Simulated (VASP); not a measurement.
# SiGe in VASP: single point with PBE+D3(BJ)

Aim: the single point of SiGe with PBE+D3(BJ).

Everything below comes from runs of VASP 6.6.1. Logs are shortened: lines on timing, memory, paths and dates and some standing lists are left out, and cuts for length are marked.

## 1. The cell of the first run

The cell holds a slab with vacuum, 4 atoms: a = 3.921 Å, b = 3.921 Å, c = 18.676 Å, α = 90.00°, β = 90.00°, γ = 120.00°.

## 2. Single point, PBE+D3(BJ) (layers slid over each other)

File INCAR:

```
SYSTEM = SiGe
PREC     = Accurate       ! precision mode
ENCUT    = 410            ! plane-wave cutoff, eV
EDIFF    = 1E-6           ! SCF threshold, eV
ISMEAR   = 0              ! smearing method
SIGMA    = 0.1            ! smearing width, eV
LREAL    = .False.        ! projectors in reciprocal space
LASPH    = .True.         ! aspherical terms in the spheres
NELM     = 120            ! most SCF steps
ALGO     = Normal         ! electronic algorithm
ISIF     = 2              ! what is computed and relaxed
LWAVE    = .False.        ! write WAVECAR
LCHARG   = .False.        ! write CHGCAR
LDIPOL   = .True.       
IDIPOL   = 3            
DIPOL    = 0.5 0.5 0.366
GGA      = PE             ! functional
IVDW     = 12             ! dispersion correction
NBANDS   = 26             ! bands
GGA_COMPAT= .False.      
NELMDL   = -8
```

File KPOINTS:

```
regular mesh
0
Gamma
  9 9 1
  0 0 0
```

File POSCAR:

```
SiGe
1.0
    3.9206516688      0.0000000000      0.0000000000
   -1.9603258344      3.3953839446      0.0000000000
    0.0000000000      0.0000000000     18.6760188852
Si Ge
2 2
Direct
    0.3333333333      0.6666666667      0.2724354411
    0.5000000000      1.0000000000      0.4913262801
    0.6666666667      0.3333333333      0.2409507094
    0.8333333333      0.6666666667      0.4598415484
```

Potentials or basis: VASP PAW PBE potentials, release 64 (Si, Ge_d).

Started as:

```bash
$ cat potpaw_PBE.64/Si/POTCAR potpaw_PBE.64/Ge_d/POTCAR > POTCAR
$ mpirun -np 1 vasp_std > vasp.out
```

OUTCAR:

```text
SYSTEM = SiGe
   PREC = Accurate
   ENCUT = 410
   EDIFF = 1E-6
   ISMEAR = 0
   LREAL = .False.
   LASPH = .True.
   NELM = 120
   ISIF = 2
   GGA = PE
   IVDW = 12
   NELMDL = -8
 IVDW          = 12

 ion  position               nearest neighbor table
   1  0.333  0.667  0.272-   3 2.34   3 2.34   3 2.34
   2  0.500  0.000  0.491-   4 2.34   4 2.34   4 2.34
   3  0.667  0.333  0.241-   1 2.34   1 2.34   1 2.34
   4  0.833  0.667  0.460-   2 2.34   2 2.34   2 2.34

  LATTYP: Found a hexagonal cell.
 ALAT       =     3.9206516688
 C/A-ratio  =     4.7634986382

  Lattice vectors:

 A1 = (   3.9206516688,   0.0000000000,   0.0000000000)
 A2 = (  -1.9603258344,   3.3953839446,   0.0000000000)
 A3 = (   0.0000000000,   0.0000000000,  18.6760188852)

Analysis of symmetry for initial positions (statically):
=====================================================================
 Subroutine PRICEL returns:
 Original cell was already a primitive cell.

 Routine SETGRP: Setting up the symmetry group for a
 hexagonal supercell.

 Subroutine GETGRP returns: Found  2 space group operations
 (whereof  2 operations were pure point group operations)
 out of a pool of 24 trial point group operations.

The static configuration has the point symmetry C_1h.

Analysis of symmetry for dynamics (positions and initial velocities):
=====================================================================
 Subroutine PRICEL returns:
 Original cell was already a primitive cell.

 Routine SETGRP: Setting up the symmetry group for a
 hexagonal supercell.

 Subroutine GETGRP returns: Found  2 space group operations
 (whereof  2 operations were pure point group operations)
 out of a pool of 24 trial point group operations.

The dynamic configuration has the point symmetry C_1h.

 Subroutine INISYM returns: Found  2 space group operations
 (whereof  2 operations are pure point group operations),
 and found     1 'primitive' translations

----------------------------------------------------------------------------------------

                                     Primitive cell

  volume of cell :     248.6174

  direct lattice vectors                    reciprocal lattice vectors
     3.920651669  0.000000000  0.000000000     0.255059639  0.147258751  0.000000000
    -1.960325834  3.395383945  0.000000000     0.000000000  0.294517503  0.000000000
[... 94 lines left out ...]
   ISIF   =      2    stress and relaxation
   ISYM   =      2    0-nonsym 1-usesym 2-fastsym
   POTIM  = 0.5000    time-step for ionic-motion
   TEBEG  =    0.0;   TEEND  =   0.0 temperature during run
   PSTRESS=    0.0 pullay stress
   NELECT =      36.0000    total number of electrons
   NUPDOWN=      -1.0000    fix difference up-down
   EMIN   =  10.00;   EMAX   =-10.00  energy-range for DOS
   EFERMI =   0.00;   METHOD = LEGACY
   ISMEAR =     0;   SIGMA  =   0.10  broadening in eV -4-tet -1-fermi 0-gaus
   EFERMI_NEDOS =   21; number of points for ismear=-14 and -15
   IALGO  =     38    algorithm
   IMIX   =      4    mixing-type and parameters
     AMIX     =   0.40;   BMIX     =  1.00
     AMIX_MAG =   1.60;   BMIX_MAG =  1.00
  volume/ion in A,a.u.               =      62.15       419.44
  Fermi-wavevector in a.u.,A,eV,Ry     =   0.859670  1.624541 10.055151  0.739033
  Thomas-Fermi vector in A             =   1.977060
   LORBIT       =      0    0 simple, 1 ext, 2 COOP (PROOUT), +10 PAW based schemes
   GGA     = PE    functional components
   LHFCALC =     F    Hartree Fock is set to
   AEXX    =    0.0000 exact exchange contribution
   IVDW    =    12    specifies the selected vdW correction
   LEPSILON=     F    determine dielectric tensor
   LRPA    =     F    only Hartree local field effects (RPA)
 non-spin polarized calculation
 Gauss-broadening in eV      SIGMA  =   0.10
  energy-cutoff  :      410.00
  volume of cell :      248.62
 maximum number of plane-waves:      4741
 NGX is ok and might be reduce to    28
   NGX = 13   NGY = 13   NGZ = 61

 dipolmoment           0.000000      0.000000     -0.000003 electrons x Angstroem

 number of electron      35.9999995 magnetization

 dipolmoment           0.000000      0.000000      0.009549 electrons x Angstroem

 Free energy of the ion-electron system (eV)
  ---------------------------------------------------
  ext. energy  EPLUGINS =         0.00000000
  ---------------------------------------------------
  free energy    TOTEN  =       -17.56180772 eV

  energy without entropy =      -17.56159088  energy(sigma->0) =      -17.56169930

 E-fermi :  -1.2337     XC(G=0):  -4.2741

 val. band max:       -1.4167706306   @ k =   0.3333   0.2222   0.0000
 cond. band min:      -1.0519451309   @ k =   0.4444   0.1111   0.0000
 fundamental gap:      0.3648254998
 Fermi energy:        -1.2337406338

 k-point     1 :       0.0000    0.0000    0.0000
  band No.  band energies     occupation
      1     -25.5916      2.00000
      2     -25.5716      2.00000
      3     -25.5603      2.00000
      4     -25.5598      2.00000
      5     -25.5398      2.00000
      6     -25.5389      2.00000
[... 685 lines left out ...]
     25       4.6149      0.00000
     26       5.4293      0.00000

 [... further k-points ...]

------------------------ aborting loop because EDIFF is reached ----------------------------------------

 vacuum level on the upper side and lower side of the slab       (xc-potential included)        -0.072        -0.177

 Edisp (eV)   -0.94681

 E8    (eV) :    -0.4207

  FORCE on cell =-STRESS in cart. coord.  units (eV):
  Direction    XX          YY          ZZ          XY          YZ          ZX
  --------------------------------------------------------------------------------------
  -------------------------------------------------------------------------------------
  Total      -0.45311    -0.28976    -0.59670     0.00000     0.19633     0.00000
  in kB      -2.92000    -1.86732    -3.84536     0.00000     1.26524     0.00000
  external pressure =       -2.88 kB  Pullay stress =        0.00 kB

 VOLUME and BASIS-vectors are now :
 -----------------------------------------------------------------------------
  energy-cutoff  :      410.00
  volume of cell :      248.62
      direct lattice vectors                 reciprocal lattice vectors
     3.920651669  0.000000000  0.000000000     0.255059639  0.147258751  0.000000000
    -1.960325834  3.395383945  0.000000000     0.000000000  0.294517503  0.000000000
     0.000000000  0.000000000 18.676018885     0.000000000  0.000000000  0.053544602

 POSITION                                       TOTAL-FORCE (eV/Angst)
 -----------------------------------------------------------------------------------
     -0.00000      2.26359      5.08801        -0.000000     -0.005249      0.154607
      1.96033      0.00000      9.17602        -0.000000      0.030355      0.004635
      1.96033      1.13179      4.50000        -0.000000     -0.039110     -0.016620
      1.96033      2.26359      8.58801         0.000000      0.014004     -0.142622
 -----------------------------------------------------------------------------------
    total drift:                               -0.000001     -0.000020      0.002538

  FREE ENERGIE OF THE ION-ELECTRON SYSTEM (eV)
  ---------------------------------------------------
  free  energy   TOTEN  =       -18.5086190202 eV

  energy  without entropy=      -18.5084021778  energy(sigma->0) =      -18.50851060

 vacuum level on the upper side and lower side of the slab         3.354         3.243
```

stdout:

```text
POSCAR found type information on POSCAR SiGe
 POSCAR found :  2 types and       4 ions
 scaLAPACK will be used
 LDA part: xc-table for (Slater+PW92), standard interpolation
 POSCAR, INCAR and KPOINTS ok, starting setup
 FFT: planning ... GRIDC
 FFT: planning ... GRID_SOFT
 FFT: planning ... GRID
 WAVECAR not read
 entering main loop
```

It took 3 min on 1 thread of Intel Xeon 8481C, shared host; peak memory 0.36 GiB.

Results:

```
Free energy                : -18.5086 eV
Largest force              : 0.155 eV/Å
Band gap on the k mesh     : 0.36 eV (least direct gap 0.43 eV)
Dispersion energy per atom : -0.237 eV
```

Forces in eV/Å, atoms in the order of the input:
```
Si   0.000 -0.005  0.155
Si   0.000  0.030  0.005
Ge   0.000 -0.039 -0.017
Ge   0.000  0.014 -0.143
```

Caveat: the cell differs from its parent crystal (layers slid over each other); semilocal functionals underestimate gaps, and a narrow one can read as zero.
